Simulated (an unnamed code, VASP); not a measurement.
V in VASP and in the unnamed code

```
V
1.0
     0.00000    1.87907    1.87907
     1.87907    0.00000    1.87907
     1.87907    1.87907    0.00000
V
1
Direct
  0.00000 0.00000 0.00000
```

Change from the starting cell: volume scaled by 0.975.

Alike in both runs: task single point; functional PBE; k mesh 16 × 16 × 16; occupations fermi-dirac, width 0.05 eV; collinear spin.

```csv
,VASP,unnamed code
version,VASP 6.6.1,unnamed code
potentials or method,"VASP PAW PBE potentials, release 64 (V_sv), cutoff 520 eV","all-electron LAPW, scalar-relativistic"
```

|  | VASP | unnamed code | unnamed code less VASP |
| --- | --- | --- | --- |
| pressure (GPa) | 9.2 | 9.0 | -0.26 |
| net moment per atom (μB) | 0.00 | 0.00 | -0.001 |

The unnamed code ran all-electron here, and VASP with PAW potentials. The unnamed code's warnings: seeded moment not kept.

Cost of the runs:

|  | VASP | unnamed code |
| --- | --- | --- |
| wall time | not given | 16 s |
| run on | 1 core | 1 thread |
| processor | Intel Xeon 6975P-C (Granite Rapids) | Intel Xeon 6975P-C (Granite Rapids) |
| launch command | `mpirun -np 1 vasp_std > vasp.out` | `dft run input.yaml --threads 1 --pin off --max-ram 3072MiB --backend cpu --events-out ev --progress --plain --runs-dir out` |

Each run was timed once on a host shared with other jobs, which can slow it. A run may also have computed things that aren't shown. The unnamed code was a development build. These times show the scale of the cost.
